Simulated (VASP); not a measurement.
A run of VASP 6.6.1:

INCAR

```
ALGO = Normal ; EDIFF = 1E-6
ENCUT = 500 ; GGA = PS
GGA_COMPAT = False ; ISIF = 2
ISMEAR = -1 ; LASPH = True
LCHARG = True ; LELF = True
LREAL = False ; LVHAR = True
LWAVE = False ; NBANDS = 10
NELM = 120 ; PREC = Accurate
SIGMA = 0.1
```

Contents of KPOINTS:

```
k-points
0
Gamma
  9 9 9
```

POSCAR

```
K
1.0
   -2.6125000000      2.6125000000      2.6125000000
    2.6125000000     -2.6125000000      2.6125000000
    2.6125000000      2.6125000000     -2.6125000000
K
1
Direct
    0.0000000000      0.0000000000      0.0000000000
```

Potentials or basis: VASP PAW PBE potentials, release 64 (K_sv).

Launch:

```console
$ cat potpaw_PBE.64/K_sv/POTCAR > POTCAR
$ mpirun -np 1 vasp_std > vasp.out
```

Hardware: 1 thread of Intel(R) Xeon(R) Processor (Emerald Rapids), with other jobs on the host.

Task: How long does it take, and how much memory?

Result: Run time: 27 s on 1 thread of Intel(R) Xeon(R) Processor (Emerald Rapids) (shared host), peak memory 0.2 GiB. Counts: scf iterations 10, k points 35.
